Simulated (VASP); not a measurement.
# VN (Fm-3m) in VASP: further runs

The runs below take VN through single point, with r2SCAN.

Everything below comes from runs of VASP 6.6.1. Logs are shortened: lines on timing, memory, paths and dates and some standing lists are left out, and cuts for length are marked.

### Step 1. The cell of the first run

Symmetry: Fm-3m, No. 225, cubic system. The conventional cell has a = 4.130 Å, b = 4.130 Å, c = 4.130 Å, α = 90.00°, β = 90.00°, γ = 90.00°. Within 2.7 Å of V (site symmetry m-3m) lie 6 N at 2.06 Å. N (site symmetry m-3m) has 6 V at 2.06 Å within 2.7 Å.

### Step 2. Single point, r2SCAN

Input file POSCAR:

```
VN
1.0
    0.0000000000      2.0650000000      2.0650000000
    2.0650000000      0.0000000000      2.0650000000
    2.0650000000      2.0650000000      0.0000000000
V N
1 1
Direct
    0.0000000000      0.0000000000      0.0000000000
    0.5000000000      0.5000000000      0.5000000000
```

Input file INCAR.step1:

```
SYSTEM = VN
PREC = Accurate
ENCUT = 660
ISMEAR = -1
SIGMA = 0.1
LREAL = .False.
LASPH = .True.
NELM = 120
NBANDS = 16
GGA = PE
ALGO = Normal
EDIFF = 1E-5
LWAVE = .True.
LCHARG = .False.
GGA_COMPAT = .False.
```

Input file INCAR.step2:

```
SYSTEM = VN
PREC = Accurate
ENCUT = 660
EDIFF = 1E-6
ISMEAR = -1
SIGMA = 0.1
LREAL = .False.
LASPH = .True.
NELM = 120
ALGO = Normal
ISIF = 2
LWAVE = .False.
LCHARG = .False.
METAGGA = R2SCAN
LMIXTAU = .True.
NBANDS = 16
ISTART = 1
GGA_COMPAT = .False.
```

Input file KPOINTS:

```
Automatic mesh
0
Gamma
  4 4 4
  0.5 0.5 0.5
```

Potentials or basis: VASP PAW PBE potentials, release 64 (V_sv, N).

The run is started by

```bash
$ cat potpaw_PBE.64/V_sv/POTCAR potpaw_PBE.64/N/POTCAR > POTCAR
$ cp INCAR.step1 INCAR
$ mpirun -np 1 vasp_std > vasp.out
$ cp INCAR.step2 INCAR
$ mpirun -np 1 vasp_std > vasp.out
```

OUTCAR:

```text
SYSTEM = VN
   PREC = Accurate
   ENCUT = 660
   EDIFF = 1E-6
   ISMEAR = -1
   LREAL = .False.
   LASPH = .True.
   NELM = 120
   ISIF = 2
   METAGGA = R2SCAN
   ISTART = 1

 ion  position               nearest neighbor table
   1  0.000  0.000  0.000-   2 2.06   2 2.06   2 2.06   2 2.06   2 2.06   2 2.06
   2  0.500  0.500  0.500-   1 2.06   1 2.06   1 2.06   1 2.06   1 2.06   1 2.06

  LATTYP: Found a face centered cubic cell.
 ALAT       =     4.1300000000

  Lattice vectors:

 A1 = (   0.0000000000,   2.0650000000,   2.0650000000)
 A2 = (   2.0650000000,   0.0000000000,   2.0650000000)
 A3 = (   2.0650000000,   2.0650000000,   0.0000000000)

Analysis of symmetry for initial positions (statically):
=====================================================================
 Subroutine PRICEL returns:
 Original cell was already a primitive cell.

 Routine SETGRP: Setting up the symmetry group for a
 face centered cubic supercell.

 Subroutine GETGRP returns: Found 48 space group operations
 (whereof 48 operations were pure point group operations)
 out of a pool of 48 trial point group operations.

The static configuration has the point symmetry O_h .

Analysis of symmetry for dynamics (positions and initial velocities):
=====================================================================
 Subroutine PRICEL returns:
 Original cell was already a primitive cell.

 Routine SETGRP: Setting up the symmetry group for a
 face centered cubic supercell.

 Subroutine GETGRP returns: Found 48 space group operations
 (whereof 48 operations were pure point group operations)
 out of a pool of 48 trial point group operations.

The dynamic configuration has the point symmetry O_h .

 Subroutine INISYM returns: Found 48 space group operations
 (whereof 48 operations are pure point group operations),
 and found     1 'primitive' translations

----------------------------------------------------------------------------------------

                                     Primitive cell

  volume of cell :      17.6112

  direct lattice vectors                    reciprocal lattice vectors
     0.000000000  2.065000000  2.065000000    -0.242130751  0.242130751  0.242130751
     2.065000000  0.000000000  2.065000000     0.242130751 -0.242130751  0.242130751
     2.065000000  2.065000000  0.000000000     0.242130751  0.242130751 -0.242130751

  length of vectors
     2.920351006  2.920351006  2.920351006     0.419382762  0.419382762  0.419382762

  position of ions in fractional coordinates (direct lattice)
     0.000000000  0.000000000  0.000000000
     0.500000000  0.500000000  0.500000000

  ion indices of the primitive-cell ions
   primitive index   ion index
                 1           1
                 2           2

----------------------------------------------------------------------------------------

 KPOINTS: Automatic mesh

Automatic generation of k-mesh.
 Grid dimensions read from file:
 generate k-points for:    4    4    4

 Generating k-lattice:

  Cartesian coordinates                     Fractional coordinates (reciprocal lattice)
    -0.060532688  0.060532688  0.060532688     0.250000000  0.000000000  0.000000000
     0.060532688 -0.060532688  0.060532688     0.000000000  0.250000000  0.000000000
     0.060532688  0.060532688 -0.060532688     0.000000000  0.000000000  0.250000000

  Length of vectors
     0.104845691  0.104845691  0.104845691

  Shift w.r.t. Gamma in fractional coordinates (k-lattice)
     0.500000000  0.500000000  0.500000000

 Subroutine IBZKPT returns following result:
 ===========================================

 Found     10 irreducible k-points:

 Following reciprocal coordinates:
            Coordinates               Weight
  0.125000  0.125000  0.125000      8.000000
  0.375000  0.125000  0.125000     24.000000
 -0.375000  0.125000  0.125000     24.000000
 -0.125000  0.125000  0.125000     24.000000
  0.375000  0.375000  0.125000     24.000000
 -0.375000  0.375000  0.125000     48.000000
 -0.125000  0.375000  0.125000     48.000000
 -0.375000 -0.375000  0.125000     24.000000
  0.375000  0.375000  0.375000      8.000000
 -0.375000  0.375000  0.375000     24.000000
   k-points           NKPTS =     10   k-points in BZ     NKDIM =     10   number of bands    NBANDS=     16
   number of dos      NEDOS =    301   number of ions     NIONS =      2
   total plane-waves  NPLWV =  13824
   dimension x,y,z NGX =    24 NGY =   24 NGZ =   24
   dimension x,y,z NGXF=    48 NGYF=   48 NGZF=   48
   ions per type =               1   1
   NGX,Y,Z   is equivalent  to a cutoff of  13.66, 13.66, 13.66 a.u.
   NGXF,Y,Z  is equivalent  to a cutoff of  27.32, 27.32, 27.32 a.u.
 SYSTEM =  VN
   PREC   = accura    normal or accurate (medium, high low for compatibility)
   ISTART =      1    job   : 0-new  1-cont  2-samecut
   ICHARG =      0    charge: 1-file 2-atom 10-const
   ISPIN  =      1    spin polarized calculation?
   LNONCOLLINEAR =      F non collinear calculations
   LSORBIT =      F    spin-orbit coupling
   LASPH  =      T    aspherical Exc in radial PAW
   ENCUT  =  660.0 eV  48.51 Ry    6.96 a.u.   6.12  6.12  6.12*2*pi/ulx,y,z
   NELM   =    120;   NELMIN=  2; NELMDL=  0     # of ELM steps
   EDIFF  = 0.1E-05   stopping-criterion for ELM
   LREAL  =      F    real-space projection
   EDIFFG = 0.1E-04   stopping-criterion for IOM
   NSW    =      0    number of steps for IOM
   IBRION =     -1    ionic relax: 0-MD 1-quasi-New 2-CG
   NFREE  =      0    steps in history (QN), initial steepest desc. (CG)
   ISIF   =      2    stress and relaxation
   ISYM   =      2    0-nonsym 1-usesym 2-fastsym
   POTIM  = 0.5000    time-step for ionic-motion
   TEBEG  =    0.0;   TEEND  =   0.0 temperature during run
   PSTRESS=    0.0 pullay stress
   NELECT =      18.0000    total number of electrons
   NUPDOWN=      -1.0000    fix difference up-down
   EMIN   =  10.00;   EMAX   =-10.00  energy-range for DOS
   EFERMI =   0.00;   METHOD = LEGACY
   ISMEAR =    -1;   SIGMA  =   0.10  broadening in eV -4-tet -1-fermi 0-gaus
   EFERMI_NEDOS =   21; number of points for ismear=-14 and -15
   IALGO  =     38    algorithm
   IMIX   =      4    mixing-type and parameters
     AMIX     =   0.40;   BMIX     =  1.00
     AMIX_MAG =   1.60;   BMIX_MAG =  1.00
  volume/ion in A,a.u.               =       8.81        59.42
  Fermi-wavevector in a.u.,A,eV,Ry     =   1.649057  3.116265 36.999524  2.719388
  Thomas-Fermi vector in A             =   2.738241
   LORBIT       =      0    0 simple, 1 ext, 2 COOP (PROOUT), +10 PAW based schemes
   METAGGA = R2SCAN    functional components
   LHFCALC =     F    Hartree Fock is set to
   AEXX    =    0.0000 exact exchange contribution
   IVDW    =     0    specifies the selected vdW correction
   LEPSILON=     F    determine dielectric tensor
   LRPA    =     F    only Hartree local field effects (RPA)
 non-spin polarized calculation
  energy-cutoff  :      660.00
  volume of cell :       17.61
 maximum number of plane-waves:       687
   NGX = 13   NGY = 13   NGZ = 13

 number of electron      18.0000004 magnetization

 Free energy of the ion-electron system (eV)
  ---------------------------------------------------
  ext. energy  EPLUGINS =         0.00000000
  ---------------------------------------------------
  free energy    TOTEN  =       -25.64633446 eV

  energy without entropy =      -25.59518499  energy(sigma->0) =      -25.62075973

 E-fermi :  11.9697     XC(G=0): -14.5079

 val. band max:       11.8407991202   @ k =  -0.1250   0.1250   0.1250
 cond. band min:      12.0509784851   @ k =  -0.3750   0.3750   0.3750
 fundamental gap:      0.2101793649
 Fermi energy:        11.9696818390

 k-point     1 :       0.1250    0.1250    0.1250
  band No.  band energies     occupation
      1     -56.1276      2.00000
      2     -28.7288      2.00000
      3     -28.6611      2.00000
      4     -28.6611      2.00000
      5      -6.7522      2.00000
      6       7.8891      2.00000
[... 8 lines left out ...]
     15      26.5559      0.00000
     16      31.9686      0.00000

 k-point     2 :       0.3750    0.1250    0.1250
  band No.  band energies     occupation
      1     -56.0866      2.00000
      2     -28.9639      2.00000
      3     -28.7411      2.00000
      4     -28.6763      2.00000
      5      -5.4441      2.00000
      6       4.6654      2.00000
[... 8 lines left out ...]
     15      25.3805      0.00000
     16      28.3381      0.00000

 k-point     3 :      -0.3750    0.1250    0.1250
  band No.  band energies     occupation
      1     -56.0626      2.00000
      2     -29.1117      2.00000
      3     -28.7408      2.00000
      4     -28.7164      2.00000
      5      -4.5361      2.00000
      6       3.1845      2.00000
[... 8 lines left out ...]
     15      26.4564      0.00000
     16      27.0170      0.00000

 k-point     4 :      -0.1250    0.1250    0.1250
  band No.  band energies     occupation
      1     -56.1037      2.00000
      2     -28.8520      2.00000
      3     -28.7014      2.00000
      4     -28.6912      2.00000
      5      -6.0641      2.00000
      6       5.5968      2.00000
[... 8 lines left out ...]
     15      26.0435      0.00000
     16      30.2490      0.00000

 k-point     5 :       0.3750    0.3750    0.1250
  band No.  band energies     occupation
      1     -56.0699      2.00000
      2     -28.9757      2.00000
      3     -28.7700      2.00000
      4     -28.7585      2.00000
      5      -5.3629      2.00000
      6       4.4413      2.00000
[... 8 lines left out ...]
     15      25.8688      0.00000
     16      26.9270      0.00000

 k-point     6 :      -0.3750    0.3750    0.1250
  band No.  band energies     occupation
      1     -56.0460      2.00000
      2     -29.0032      2.00000
      3     -28.8934      2.00000
      4     -28.7903      2.00000
      5      -4.8582      2.00000
      6       4.7752      2.00000
[... 8 lines left out ...]
     15      25.2056      0.00000
     16      25.6203      0.00000

 k-point     7 :      -0.1250    0.3750    0.1250
  band No.  band energies     occupation
      1     -56.0628      2.00000
      2     -29.0279      2.00000
      3     -28.8103      2.00000
      4     -28.7262      2.00000
      5      -4.8947      2.00000
      6       4.0075      2.00000
[... 8 lines left out ...]
     15      25.3152      0.00000
     16      26.7373      0.00000

 k-point     8 :      -0.3750   -0.3750    0.1250
  band No.  band energies     occupation
      1     -56.0462      2.00000
      2     -29.0411      2.00000
      3     -28.8383      2.00000
      4     -28.7989      2.00000
      5      -5.1850      2.00000
      6       4.8420      2.00000
[... 8 lines left out ...]
     15      25.2290      0.00000
     16      26.0233      0.00000

 k-point     9 :       0.3750    0.3750    0.3750
  band No.  band energies     occupation
      1     -56.0766      2.00000
      2     -29.0764      2.00000
      3     -28.6927      2.00000
      4     -28.6927      2.00000
      5      -4.9012      2.00000
      6       3.5808      2.00000
[... 8 lines left out ...]
     15      26.3024      0.00000
     16      28.2338      0.00000

 k-point    10 :      -0.3750    0.3750    0.3750
  band No.  band energies     occupation
      1     -56.0529      2.00000
      2     -29.0359      2.00000
      3     -28.8705      2.00000
      4     -28.7336      2.00000
      5      -4.6615      2.00000
      6       3.9364      2.00000
[... 8 lines left out ...]
     15      25.0289      0.00000
     16      26.5273      0.00000

------------------------ aborting loop because EDIFF is reached ----------------------------------------

  FORCE on cell =-STRESS in cart. coord.  units (eV):
  Direction    XX          YY          ZZ          XY          YZ          ZX
  --------------------------------------------------------------------------------------
  -------------------------------------------------------------------------------------
  Total       -0.6260896     -0.6260896     -0.6260896      0.0000000      0.0000000      0.0000000
  in kB      -56.9582894    -56.9582894    -56.9582894      0.0000000      0.0000000      0.0000000
  external PRESSURE =     -56.9582894 kB  Pullay stress =       0.0000000 kB

 VOLUME and BASIS-vectors are now :
 -----------------------------------------------------------------------------
  energy-cutoff  :      660.00
  volume of cell :       17.61
      direct lattice vectors                 reciprocal lattice vectors
     0.000000000  2.065000000  2.065000000    -0.242130751  0.242130751  0.242130751
     2.065000000  0.000000000  2.065000000     0.242130751 -0.242130751  0.242130751
     2.065000000  2.065000000  0.000000000     0.242130751  0.242130751 -0.242130751

 POSITION                                       TOTAL-FORCE (eV/Angst)
 -----------------------------------------------------------------------------------
      0.00000      0.00000      0.00000        -0.000000      0.000000      0.000000
      2.06500      2.06500      2.06500         0.000000     -0.000000      0.000000
 -----------------------------------------------------------------------------------
    total drift:                                0.000000     -0.000000     -0.000000

  FREE ENERGIE OF THE ION-ELECTRON SYSTEM (eV)
  ---------------------------------------------------
  free  energy   TOTEN  =       -25.6463344577 eV

  energy  without entropy=      -25.5951849932  energy(sigma->0) =      -25.62075973
```

Wall time 11 s (1 thread of AMD EPYC 9R45 (Zen 5), shared host); peak memory 0.11 GiB.

What came out:

```
Free energy            : -25.6463 eV
Pressure               : -5.7 GPa
Band gap on the k mesh : zero (band 9 reaches 12.23 eV, above the bottom of band 10 at 10.79 eV)
```

Caveat: the k points lie up to 0.66 Å⁻¹ apart; the PAW data sets were made with another functional, which shifts forces and pressure a little; the run has no spin polarisation. With open d or f shells a metallic result of r2SCAN can be an artefact of self-interaction; +U or a hybrid may open a gap.

### Step 3. Single point, r2SCAN, collinear spin, ferromagnetic start

POSCAR is that of step 2.

Input file INCAR.step1:

```
SYSTEM = VN
  PREC = Accurate
  ENCUT = 660
  ISMEAR = -1
  SIGMA = 0.1
  LREAL = .FALSE.
  LASPH = .TRUE.
  NELM = 200
  ISPIN = 2
  MAGMOM = 2 0
  LMAXMIX = 4
  NBANDS = 20
  GGA = PE
  ALGO = Normal
  EDIFF = 1E-5
  LWAVE = .TRUE.
  LCHARG = .FALSE.
  GGA_COMPAT = .FALSE.
```

Input file INCAR.step2:

```
SYSTEM = VN
  PREC = Accurate
  ENCUT = 660
  EDIFF = 1E-6
  ISMEAR = -1
  SIGMA = 0.1
  LREAL = .FALSE.
  LASPH = .TRUE.
  NELM = 200
  ALGO = Normal
  ISIF = 2
  LWAVE = .FALSE.
  LCHARG = .FALSE.
  ISPIN = 2
  MAGMOM = 2 0
  LORBIT = 11
  LMAXMIX = 4
  METAGGA = R2SCAN
  LMIXTAU = .TRUE.
  NBANDS = 20
  ISTART = 1
  GGA_COMPAT = .FALSE.
```

KPOINTS is that of step 2.

Potentials or basis: VASP PAW PBE potentials, release 64 (V_sv, N).

The run is started by

```bash
$ cat potpaw_PBE.64/V_sv/POTCAR potpaw_PBE.64/N/POTCAR > POTCAR
$ cp INCAR.step1 INCAR
$ mpirun -np 1 vasp_std > vasp.out
$ cp INCAR.step2 INCAR
$ mpirun -np 1 vasp_std > vasp.out
```

Run time: 22 s. Hardware: 1 thread of AMD EPYC 9R45 (Zen 5), shared host; peak memory 0.13 GiB.

Results (log left out):

* Free energy: -25.6463 eV
* Pressure: -5.7 GPa
* Band gap on the k mesh: zero (filled and empty bands overlap)
* Net moment: 0.00 μB per cell
* Valence electrons inside the program's atomic spheres: V 11.62; N 3.79

Levels at points of the mesh, in eV from the Fermi level:
Spin up:
| k point | band 6 | band 7 | band 8 | band 9 | band 10 | band 11 | band 12 | band 13 |
| --- | --- | --- | --- | --- | --- | --- | --- | --- |
| (0.12, 0.12, 0.12) | -4.08 | -3.70 | -3.70 | -1.18 | -1.18 | -0.76 | 0.96 | 0.96 |
Spin down:
```csv
k point,band 7,band 8,band 9,band 10,band 11,band 12
"(0.12, 0.12, 0.12)",-3.70,-3.70,-1.18,-1.18,-0.76,0.97
```

Caveat: the k points lie up to 0.66 Å⁻¹ apart; the PAW data sets were made with another functional, which shifts forces and pressure a little. With open d or f shells a metallic result of r2SCAN can be an artefact of self-interaction; +U or a hybrid may open a gap.
